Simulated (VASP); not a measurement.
# CdPd (P4/mmm) in VASP: a series of runs, part 2 of 2

VASP 6.6.1. Earlier steps stand in the parts before.

## 4. Vibrations by perturbation theory, LDA

This run uses another cell than the first one, of 15.22 Å³/atom.

Contents of INCAR:

```
SYSTEM = CdPd
ALGO = Fast
EDIFF = 1E-8
ENCUT = 520
GGA = CA
IBRION = 8
ISIF = 2
ISMEAR = -1
LASPH = .TRUE.
LCHARG = .FALSE.
LREAL = .FALSE.
LWAVE = .FALSE.
NELM = 60
NSW = 1
PREC = Accurate
SIGMA = 0.15
```

Contents of KPOINTS:

```
k-points
0
G
  14 14 12
  0 0 0
```

Contents of POSCAR:

```
CdPd
1.0
    2.9197655683      0.0000000000      0.0000000000
    0.0000000000      2.9197655683      0.0000000000
    0.0000000000      0.0000000000      3.5698865087
Cd Pd
1 1
Direct
    0.0000000000      0.0000000000      0.0000000000
    0.5000000000      0.5000000000      0.5000000000
```

Potentials or basis: VASP PAW LDA potentials, release 64 (Cd, Pd).

Started as:

```console
> cat potpaw_LDA.64/Cd/POTCAR potpaw_LDA.64/Pd/POTCAR > POTCAR
> mpirun -np 1 vasp_std > vasp.out
```

OUTCAR:

```text
SYSTEM = CdPd
   EDIFF = 1E-8
   ENCUT = 520
   GGA = CA
   IBRION = 8
   ISIF = 2
   ISMEAR = -1
   LASPH = .TRUE.
   LREAL = .FALSE.
   NELM = 60
   NSW = 1
   PREC = Accurate

 ion  position               nearest neighbor table
   1  0.000  0.000  0.000-   2 2.73   2 2.73   2 2.73   2 2.73   2 2.73   2 2.73   2 2.73   2 2.73

   2  0.500  0.500  0.500-   1 2.73   1 2.73   1 2.73   1 2.73   1 2.73   1 2.73   1 2.73   1 2.73

  LATTYP: Found a simple tetragonal cell.
 ALAT       =     2.9197655683
 C/A-ratio  =     1.2226620341

  Lattice vectors:

 A1 = (   2.9197655683,   0.0000000000,   0.0000000000)
 A2 = (   0.0000000000,   2.9197655683,   0.0000000000)
 A3 = (   0.0000000000,   0.0000000000,   3.5698865087)

Analysis of symmetry for initial positions (statically):
=====================================================================
 Subroutine PRICEL returns:
 Original cell was already a primitive cell.

 Routine SETGRP: Setting up the symmetry group for a
 simple tetragonal supercell.

 Subroutine GETGRP returns: Found 16 space group operations
 (whereof 16 operations were pure point group operations)
 out of a pool of 16 trial point group operations.

The static configuration has the point symmetry D_4h.

Analysis of symmetry for dynamics (positions and initial velocities):
=====================================================================
 Subroutine PRICEL returns:
 Original cell was already a primitive cell.
[... 622 lines left out ...]
      1.45988      1.45988      1.78494         0.000000      0.000000      0.000000
 -----------------------------------------------------------------------------------
    total drift:                                0.000000      0.000000     -0.000000

  FREE ENERGIE OF THE ION-ELECTRON SYSTEM (eV)
  ---------------------------------------------------
  free  energy   TOTEN  =        -8.8353560220 eV

  energy  without entropy=       -8.7999425514  energy(sigma->0) =       -8.81764929

[... ionic steps 2 to 3 ...]

--------------------------------------- Ionic step        4  -------------------------------------------

------------------------ aborting loop because EDIFF is reached ----------------------------------------
[... 11 lines left out ...]
[... ionic steps 8 to 8 ...]

--------------------------------------- Ionic step        9  -------------------------------------------

 Free energy of the ion-electron system (eV)
  ---------------------------------------------------
  ---------------------------------------------------
  free energy    TOTEN  =        -0.26261638 eV

  energy without entropy =       -0.26261638

------------------------ aborting loop because EDIFF is reached ----------------------------------------

 INTERNAL STRAIN TENSOR  FOR ION    2  DIRECTION 3   (eV/Angst):
 -----------------------------------------------------------------------------
     0.00180  0.00000  0.00000
     0.00000  0.00180  0.00000
     0.00000  0.00000  0.01005

 INTERNAL STRAIN TENSOR FOR ION    2 for displacements in x,y,z  (eV/Angst):
          X           Y           Z          XY          YZ          ZX
  --------------------------------------------------------------------------------
  x     0.00000     0.00000     0.00000     0.00000     0.00000     0.00000
  y     0.00000     0.00000     0.00000     0.00000     0.00000     0.00000
  z     0.00000     0.00000     0.00000     0.00000     0.00000     0.00000

 SECOND DERIVATIVES (NOT SYMMETRIZED)
 ------------------------------------
               1X          1Y          1Z          2X          2Y          2Z
  1X    -6.266177    0.000000    0.000000    6.266177    0.000000    0.000000
  1Y     0.000000   -6.266177    0.000000    0.000000    6.266177    0.000000
  1Z    -0.000000    0.000000  -10.015399    0.000000    0.000000   10.015399
  2X     6.282146    0.000000    0.000000   -6.282146    0.000000    0.000000
  2Y     0.000000    6.282146    0.000000    0.000000   -6.282146    0.000000
  2Z     0.000000   -0.000000   10.037892    0.000000    0.000000  -10.037892

 Eigenvectors and eigenvalues of the dynamical matrix
 ----------------------------------------------------

   1 f  =    6.695356 THz    42.068163 2PiTHz  223.333038 cm-1    27.689755 meV
             X         Y         Z           dx          dy          dz
      0.000000  0.000000  0.000000    -0.000000    0.000000   -0.696958
      1.459883  1.459883  1.784943     0.000000   -0.000000    0.717112
[... 21 lines left out ...]
   6 f/i=    0.003753 THz     0.023584 2PiTHz    0.125202 cm-1     0.015523 meV
             X         Y         Z           dx          dy          dz
      0.000000  0.000000  0.000000    -0.000000   -0.000000    0.717112
      1.459883  1.459883  1.784943    -0.000000   -0.000000    0.696958

--------------------------------------------------------------------------------------------------------

 ELASTIC MODULI CONTR FROM IONIC RELAXATION (kBar)
 Direction    XX          YY          ZZ          XY          YZ          ZX
 --------------------------------------------------------------------------------
 XX           0.0000      0.0000      0.0000      0.0000      0.0000      0.0000
 YY           0.0000      0.0000      0.0000      0.0000      0.0000      0.0000
 ZZ           0.0000      0.0000      0.0000      0.0000      0.0000      0.0000
 XY           0.0000      0.0000      0.0000      0.0000      0.0000      0.0000
 YZ           0.0000      0.0000      0.0000      0.0000      0.0000      0.0000
 ZX           0.0000      0.0000      0.0000      0.0000      0.0000      0.0000
 --------------------------------------------------------------------------------
```

Wall time 4.3 min (1 thread of Intel Xeon 6975P-C (Granite Rapids), shared host); peak memory 0.74 GiB.

Results:

```yaml
Highest_phonon_frequency_at_Γ: 223 cm⁻¹
```

Phonon frequencies in cm⁻¹ (negative: imaginary):
```
              q point        frequencies
(0.000, 0.000, 0.000)  0 0 0 177 177 223
```

Caveat: the cell stands under pressure or tension, which shifts response properties.

## 5. Vibrations by perturbation theory, LDA (15.61 Å³/atom)

This run uses another cell than the first one, of 15.61 Å³/atom.

Contents of INCAR:

```
SYSTEM = CdPd
PREC = Accurate ; ENCUT = 520
EDIFF = 1E-8 ; ISMEAR = -1
SIGMA = 0.15 ; LREAL = .False.
LASPH = .True. ; NELM = 80
ALGO = Normal ; ISIF = 2
LWAVE = .False. ; LCHARG = .False.
IBRION = 8 ; NSW = 1
```

Contents of KPOINTS:

```
regular mesh
0
Gamma
  14 14 12
  0 0 0
```

Contents of POSCAR:

```
CdPd
1.0
    2.9469139394      0.0000000000      0.0000000000
    0.0000000000      2.9469139394      0.0000000000
    0.0000000000      0.0000000000      3.5943542468
Cd Pd
1 1
Direct
    0.0000000000      0.0000000000      0.0000000000
    0.5000000000      0.5000000000      0.5000000000
```

Potentials or basis: VASP PAW LDA potentials, release 64 (Cd, Pd).

Started as:

```console
> cat potpaw_LDA.64/Cd/POTCAR potpaw_LDA.64/Pd/POTCAR > POTCAR
> mpirun -np 1 vasp_std > vasp.out
```

OUTCAR:

```text
SYSTEM = CdPd
   PREC = Accurate
   ENCUT = 520
   EDIFF = 1E-8
   ISMEAR = -1
   LREAL = .False.
   LASPH = .True.
   NELM = 80
   ISIF = 2
   IBRION = 8
   NSW = 1

 ion  position               nearest neighbor table
   1  0.000  0.000  0.000-   2 2.75   2 2.75   2 2.75   2 2.75   2 2.75   2 2.75   2 2.75   2 2.75

   2  0.500  0.500  0.500-   1 2.75   1 2.75   1 2.75   1 2.75   1 2.75   1 2.75   1 2.75   1 2.75

  LATTYP: Found a simple tetragonal cell.
 ALAT       =     2.9469139394
 C/A-ratio  =     1.2197011249
[... 700 lines left out ...]
               1X          1Y          1Z          2X          2Y          2Z
  1X    -5.625324    0.000000    0.000000    5.625324    0.000000    0.000000
  1Y     0.000000   -5.625324    0.000000    0.000000    5.625324    0.000000
  1Z    -0.000000   -0.000000   -8.874215    0.000000    0.000000    8.874215
  2X     5.623566    0.000000    0.000000   -5.623566    0.000000    0.000000
  2Y     0.000000    5.623566    0.000000    0.000000   -5.623566    0.000000
  2Z     0.000000   -0.000000    8.891072    0.000000    0.000000   -8.891072

 Eigenvectors and eigenvalues of the dynamical matrix
 ----------------------------------------------------

   1 f  =    6.301819 THz    39.595496 2PiTHz  210.206054 cm-1    26.062217 meV
             X         Y         Z           dx          dy          dz
      0.000000  0.000000  0.000000     0.000000    0.000000   -0.697020
      1.473457  1.473457  1.797177     0.000000    0.000000    0.717051
[... 21 lines left out ...]
   6 f/i=    0.002989 THz     0.018778 2PiTHz    0.099692 cm-1     0.012360 meV
             X         Y         Z           dx          dy          dz
      0.000000  0.000000  0.000000     0.000000   -0.000000    0.717051
      1.473457  1.473457  1.797177     0.000000    0.000000    0.697020

--------------------------------------------------------------------------------------------------------

 ELASTIC MODULI CONTR FROM IONIC RELAXATION (kBar)
 Direction    XX          YY          ZZ          XY          YZ          ZX
 --------------------------------------------------------------------------------
 XX           0.0000      0.0000      0.0000      0.0000      0.0000      0.0000
 YY           0.0000      0.0000      0.0000      0.0000      0.0000      0.0000
 ZZ           0.0000      0.0000      0.0000      0.0000      0.0000      0.0000
 XY           0.0000      0.0000      0.0000      0.0000      0.0000      0.0000
 YZ           0.0000      0.0000      0.0000      0.0000      0.0000      0.0000
 ZX           0.0000      0.0000      0.0000      0.0000      0.0000      0.0000
 --------------------------------------------------------------------------------
```

It took 4.2 min on 1 thread of Intel Xeon 6975P-C (Granite Rapids), shared host; peak memory 0.76 GiB.

Results:

| Property | Result |
| --- | --- |
| Highest phonon frequency at Γ | 210 cm⁻¹ |

Phonon frequencies in cm⁻¹ (negative: imaginary):
| q point | frequencies |
| --- | --- |
| (0.000, 0.000, 0.000) | 0 0 0 167 167 210 |

Caveat: the cell stands under pressure or tension, which shifts response properties.
